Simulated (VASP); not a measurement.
# NaTlS2 (P1) in VASP: single point with PBEsol

Aim: the single point of NaTlS2 with PBEsol.

Everything below comes from runs of VASP 6.6.1. Logs are shortened: lines on timing, memory, paths and dates and some standing lists are left out, and cuts for length are marked.

### Step 1. The cell of the first run

The typed cell holds 8 atoms: a = 3.952 Å, b = 4.134 Å, c = 11.940 Å, α = 90.27°, β = 90.64°, γ = 79.36°.

### Step 2. Single point, PBEsol

File INCAR:

```
PREC = Accurate ; ENCUT = 520
EDIFF = 1E-7 ; ISMEAR = -1
SIGMA = 0.05 ; LREAL = False
LASPH = True ; NELM = 100
ALGO = Normal ; ISIF = 2
LWAVE = False ; LCHARG = False
GGA = PS ; NBANDS = 42
```

File KPOINTS:

```
regular mesh
0
Gamma
  4 4 2
```

File POSCAR:

```
NaTlS2
1.0
    3.9341356806      0.3716076580     -0.0242996319
    0.3777730258      4.1171060357     -0.0124871980
   -0.0578857224     -0.0160098357     11.9400568350
Na S Tl
2 4 2
Direct
    0.1842028504     -0.0309468345      0.8905658662
    0.3756482396      0.2930531451      0.1236216408
    0.7641441757      0.5478947391     -0.0328621016
    0.0018794546     -0.1519501288      0.2322691219
    0.5480400923      0.3300000662      0.4997917086
   -0.3924035152      0.3921316243      0.8084478746
    0.5024099458     -0.1665863828      0.3722822146
   -0.0239774496      0.7174962158      0.6453506411
```

Potentials or basis: VASP PAW PBE potentials, release 64 (Na_pv, S, Tl_d).

Command:

```sh
> cat potpaw_PBE.64/Na_pv/POTCAR potpaw_PBE.64/S/POTCAR potpaw_PBE.64/Tl_d/POTCAR > POTCAR
> mpirun -np 1 vasp_std > vasp.out
```

OUTCAR:

```text
PREC = Accurate
   ENCUT = 520
   EDIFF = 1E-7
   ISMEAR = -1
   LREAL = False
   LASPH = True
   NELM = 100
   ISIF = 2
   GGA = PS

 ion  position               nearest neighbor table
   1  0.184  0.969  0.891-   3 2.76   6 2.78   3 2.78   8 3.25
   2  0.376  0.293  0.124-   3 2.76
   3  0.764  0.548  0.967-   6 2.12   1 2.76   2 2.76   1 2.78
   4  0.002  0.848  0.232-   7 2.57   7 2.61
   5  0.548  0.330  0.500-   7 2.56   7 2.58   8 3.06   8 3.07   8 3.27
   6  0.608  0.392  0.808-   3 2.12   1 2.78   8 2.92   8 3.24
   7  0.502  0.833  0.372-   5 2.56   4 2.57   5 2.58   4 2.61   8 3.73   8 3.96
   8  0.976  0.717  0.645-   6 2.92   5 3.06   5 3.07   6 3.24   1 3.25   5 3.27   7 3.73   7 3.96

  LATTYP: Found a triclinic cell.
 ALAT       =     3.9517219382
 B/A-ratio  =     1.3070101672
 C/A-ratio  =     3.0215202562
 COS(alpha) =     0.0046527772
 COS(beta)  =     0.0111015263
 COS(gamma) =     0.6173146238

  Lattice vectors:

 A1 = (   3.9341356806,   0.3716076580,  -0.0242996319)
 A2 = (   3.5563626548,  -3.7454983777,  -0.0118124339)
 A3 = (   0.0578857224,   0.0160098357, -11.9400568350)

Analysis of symmetry for initial positions (statically):
=====================================================================
 Subroutine PRICEL returns:
 Original cell was already a primitive cell.

 Routine SETGRP: Setting up the symmetry group for a
 triclinic supercell.

 Subroutine GETGRP returns: Found  1 space group operations
 (whereof  1 operations were pure point group operations)
 out of a pool of  2 trial point group operations.

The static configuration has the point symmetry C_1 .

Analysis of symmetry for dynamics (positions and initial velocities):
=====================================================================
 Subroutine PRICEL returns:
 Original cell was already a primitive cell.

 Routine SETGRP: Setting up the symmetry group for a
 triclinic supercell.

 Subroutine GETGRP returns: Found  1 space group operations
 (whereof  1 operations were pure point group operations)
 out of a pool of  2 trial point group operations.

The dynamic configuration has the point symmetry C_1 .

 Subroutine INISYM returns: Found  1 space group operations
 (whereof  1 operations are pure point group operations),
 and found     1 'primitive' translations

[... 102 lines left out ...]
   LREAL  =      F    real-space projection
   EDIFFG = 0.1E-05   stopping-criterion for IOM
   NSW    =      0    number of steps for IOM
   IBRION =     -1    ionic relax: 0-MD 1-quasi-New 2-CG
   NFREE  =      0    steps in history (QN), initial steepest desc. (CG)
   ISIF   =      2    stress and relaxation
   ISYM   =      2    0-nonsym 1-usesym 2-fastsym
   POTIM  = 0.5000    time-step for ionic-motion
   TEBEG  =    0.0;   TEEND  =   0.0 temperature during run
   PSTRESS=    0.0 pullay stress
   NELECT =      64.0000    total number of electrons
   NUPDOWN=      -1.0000    fix difference up-down
   EMIN   =  10.00;   EMAX   =-10.00  energy-range for DOS
   EFERMI =   0.00;   METHOD = LEGACY
   ISMEAR =    -1;   SIGMA  =   0.05  broadening in eV -4-tet -1-fermi 0-gaus
   EFERMI_NEDOS =   21; number of points for ismear=-14 and -15
   IALGO  =     38    algorithm
   IMIX   =      4    mixing-type and parameters
     AMIX     =   0.40;   BMIX     =  1.00
     AMIX_MAG =   1.60;   BMIX_MAG =  1.00
  volume/ion in A,a.u.               =      23.96       161.72
  Fermi-wavevector in a.u.,A,eV,Ry     =   1.135665  2.146096 17.547921  1.289736
  Thomas-Fermi vector in A             =   2.272370
   LORBIT       =      0    0 simple, 1 ext, 2 COOP (PROOUT), +10 PAW based schemes
   GGA     = PS    functional components
   LHFCALC =     F    Hartree Fock is set to
   AEXX    =    0.0000 exact exchange contribution
   IVDW    =     0    specifies the selected vdW correction
   LEPSILON=     F    determine dielectric tensor
   LRPA    =     F    only Hartree local field effects (RPA)
 non-spin polarized calculation
  energy-cutoff  :      520.00
  volume of cell :      191.71
 maximum number of plane-waves:      5187
 NGX is ok and might be reduce to    30
   NGX = 15   NGY = 15   NGZ = 45

 number of electron      64.0000003 magnetization

 Free energy of the ion-electron system (eV)
  ---------------------------------------------------
  ext. energy  EPLUGINS =         0.00000000
  ---------------------------------------------------
  free energy    TOTEN  =       -29.54437022 eV

  energy without entropy =      -29.53924497  energy(sigma->0) =      -29.54180760

 E-fermi :   3.5250     XC(G=0):  -9.1513

 val. band max:        3.4196944185   @ k =  -0.2500   0.2500  -0.0000
 cond. band min:       3.5850893171   @ k =   0.5000   0.0000   0.5000
 fundamental gap:      0.1653948986
 Fermi energy:         3.5250006563

 k-point     1 :       0.0000    0.0000    0.0000
  band No.  band energies     occupation
      1     -19.8881      2.00000
      2     -19.8518      2.00000
      3     -19.8179      2.00000
      4     -19.4154      2.00000
      5     -19.3600      2.00000
      6     -19.3358      2.00000
[... 889 lines left out ...]
     41       9.8422      0.00000
     42      10.3673      0.00000

------------------------ aborting loop because EDIFF is reached ----------------------------------------

  FORCE on cell =-STRESS in cart. coord.  units (eV):
  Direction    XX          YY          ZZ          XY          YZ          ZX
  --------------------------------------------------------------------------------------
  -------------------------------------------------------------------------------------
  Total       -0.0329790     -0.0376247     -0.1712421     -0.0218842     -0.0512021     -0.0591852
  in kB       -0.2756097     -0.3144343     -1.4310930     -0.1828890     -0.4279026     -0.4946187
  external PRESSURE =      -0.6737123 kB  Pullay stress =       0.0000000 kB

 VOLUME and BASIS-vectors are now :
 -----------------------------------------------------------------------------
  energy-cutoff  :      520.00
  volume of cell :      191.71
      direct lattice vectors                 reciprocal lattice vectors
     3.934135681  0.371607658 -0.024299632     0.256414950 -0.023524175  0.001211564
     0.377773026  4.117106036 -0.012487198    -0.023141933  0.245013145  0.000216333
    -0.057885722 -0.016009836 11.940056835     0.000497637  0.000208366  0.083754387

 POSITION                                       TOTAL-FORCE (eV/Angst)
 -----------------------------------------------------------------------------------
      1.03921      4.04389     10.61683         0.001030     -0.000580     -0.002058
      1.58140      1.34415      1.46326         0.000856     -0.003252      0.002785
      3.15724      2.52422     11.52227        -0.021301     -0.023765     -0.060485
      0.31432      3.48849      2.76267         0.001426      0.002637      0.009732
      2.25180      1.55430      5.95010        -0.000959     -0.005726     -0.007031
      2.49171      1.82729      9.63325         0.021394      0.023148      0.061064
      2.26984      3.61199      4.42246        -0.003470      0.002221     -0.001609
      4.07350      3.30637      7.67285         0.001023      0.005318     -0.002398
 -----------------------------------------------------------------------------------
    total drift:                                0.000164      0.000228     -0.000294

  FREE ENERGIE OF THE ION-ELECTRON SYSTEM (eV)
  ---------------------------------------------------
  free  energy   TOTEN  =       -29.5443702245 eV

  energy  without entropy=      -29.5392449740  energy(sigma->0) =      -29.54180760
```

OSZICAR:

```text
N       E                     dE             d eps       ncg     rms          rms(c)
DAV:   1     0.515053645551E+03    0.51505E+03   -0.30681E+04  1680   0.149E+03
DAV:   2     0.260444977846E+02   -0.48901E+03   -0.46308E+03  1730   0.364E+02
DAV:   3    -0.284809635021E+02   -0.54525E+02   -0.52353E+02  2064   0.118E+02
DAV:   4    -0.308947041400E+02   -0.24137E+01   -0.23865E+01  1936   0.237E+01
DAV:   5    -0.309681361805E+02   -0.73432E-01   -0.73337E-01  2168   0.449E+00    0.140E+01
DAV:   6    -0.296421915606E+02    0.13259E+01   -0.17686E+00  2044   0.857E+00    0.957E+00
DAV:   7    -0.295807808214E+02    0.61411E-01   -0.13196E+00  2176   0.598E+00    0.258E+00
DAV:   8    -0.295432575501E+02    0.37523E-01   -0.28194E-01  1902   0.328E+00    0.820E-01
DAV:   9    -0.295441639897E+02   -0.90644E-03   -0.36732E-02  1880   0.890E-01    0.425E-01
DAV:  10    -0.295442211152E+02   -0.57126E-04   -0.25843E-03  2044   0.274E-01    0.248E-01
DAV:  11    -0.295443686782E+02   -0.14756E-03   -0.48941E-04  1928   0.114E-01    0.892E-02
DAV:  12    -0.295443600648E+02    0.86134E-05   -0.71618E-05  2062   0.647E-02    0.440E-02
DAV:  13    -0.295443695486E+02   -0.94838E-05   -0.40278E-05  1848   0.266E-02    0.168E-02
DAV:  14    -0.295443701299E+02   -0.58128E-06   -0.30185E-06  2182   0.103E-02    0.602E-03
DAV:  15    -0.295443702245E+02   -0.94562E-07   -0.79529E-07  1872   0.449E-03
   1 F= -.29544370E+02 E0= -.29541808E+02  d E =-.512525E-02
```

stdout:

```text
POSCAR found type information on POSCAR NaS Tl
 POSCAR found :  3 types and       8 ions
 scaLAPACK will be used
 -----------------------------------------------------------------------------
|                                                                             |
|                                                                             |
|     You enforced a specific xc type in the INCAR file but a different       |
|     I HOPE YOU KNOW WHAT YOU ARE DOING!                                     |
|                                                                             |
 -----------------------------------------------------------------------------

 LDA part: xc-table for (Slater+PW92), standard interpolation
 POSCAR, INCAR and KPOINTS ok, starting setup
 FFT: planning ... GRIDC
 FFT: planning ... GRID_SOFT
 FFT: planning ... GRID
 WAVECAR not read
 entering main loop
```

Run time: 92 s. Hardware: 1 thread of Intel Xeon 6975P-C (Granite Rapids), shared host; peak memory 0.36 GiB.

Results:

* Free energy: -29.5444 eV
* Pressure: -0.1 GPa
* Largest force: 0.069 eV/Å
* Band gap on the k mesh: 0.17 eV (least direct gap 0.43 eV)

Forces in eV/Å, atoms in the order of the input:
```
Na   0.001 -0.001 -0.002
Na   0.001 -0.003  0.003
S   -0.021 -0.024 -0.060
S    0.001  0.003  0.010
S   -0.001 -0.006 -0.007
S    0.021  0.023  0.061
Tl  -0.003  0.002 -0.002
Tl   0.001  0.005 -0.002
```

Stress tensor (GPa, compression positive):
```
-0.03 -0.02 -0.05
-0.02 -0.03 -0.04
-0.05 -0.04 -0.14
```

Caveat: the PAW data sets were made with another functional, which shifts forces and pressure a little; spin-orbit coupling is left out, which moves the levels of the heavy elements. A k mesh can miss the band edges.
